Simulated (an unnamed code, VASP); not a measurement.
# GaSb2: VASP beside the unnamed code

```
Ga Sb
1.0
     5.40222    0.00000    0.00000
    -2.70111    4.67846    0.00000
     0.00000    0.00000    3.14801
Ga Sb
1 2
Direct
  0.00000 0.00000 0.00000
  0.66667 0.33333 0.50000
  0.33333 0.66667 0.50000
```

Alike in both runs: functional PBE; k mesh 9 × 9 × 14; occupations gaussian, width 0.1 eV; no spin polarisation.

The unnamed code relaxed the structure, and its values are those at the end. VASP's run is a single point on that final structure, the one shown.

|  | VASP | unnamed code |
| --- | --- | --- |
| version | VASP 6.6.1 | unnamed code |
| potentials or method | VASP PAW PBE potentials, release 64 (Ga_d, Sb), cutoff 520 eV | scalar-relativistic, plane waves, PAW |
| valence electrons in the cell | 23 | 43 |

|  | VASP | unnamed code | unnamed code less VASP |
| --- | --- | --- | --- |
| gap on the k mesh at the Fermi level (eV) | none | none | - |
| pressure (GPa) | 0.0 | 0.0 | +0.03 |

A gap of «none» marks a metal or a gap that the smearing closes. VASP's potentials hold 23 valence electrons a cell and the unnamed code's 43, so a difference there can come from the potentials and not from the codes.

Spin-orbit coupling is off throughout.
